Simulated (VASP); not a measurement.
MnS, 2 atoms in the cell. The structure is cubic, space group Fm-3m (No. 225). Conventional cell: a = 5.209 Å, b = 5.209 Å, c = 5.209 Å, α = 90.00°, β = 90.00°, γ = 90.00°. Within 3.4 Å of Mn (site symmetry m-3m) lie 6 S at 2.60 Å. Within 3.4 Å of S (site symmetry m-3m) lie 6 Mn at 2.60 Å. 

```yaml
Program: VASP 6.6.1
Task: single point
Functional: PBE
Potentials_or_basis: VASP PAW PBE potentials, release 64 (Mn_pv, S)
Cutoff: 500 eV
k_mesh: 3 × 3 × 3
Occupations: fermi-dirac, width 0.1 eV
Spin: collinear spin, ferromagnetic start
Starting_moments: "[4.0, 0.0] μB"
Dipole_correction: no
Further_INCAR_settings: ALGO = Normal; EDIFF = 1e-06; NBANDS = 20
```

Potentials or basis: VASP PAW PBE potentials, release 64 (Mn_pv, S).

Launch:

```bash
$ cat potpaw_PBE.64/Mn_pv/POTCAR potpaw_PBE.64/S/POTCAR > POTCAR
$ mpirun -np 1 vasp_std > vasp.out
```

Hardware: 1 thread of Intel(R) Xeon(R) Processor (Emerald Rapids), with other jobs on the host.

Problem. Estimate the wall time of this run.

Solution. It took 12 s on 1 thread of Intel(R) Xeon(R) Processor (Emerald Rapids), with other jobs on the host, peak memory 0.16 GiB. Counts: scf iterations 15, k points 4.
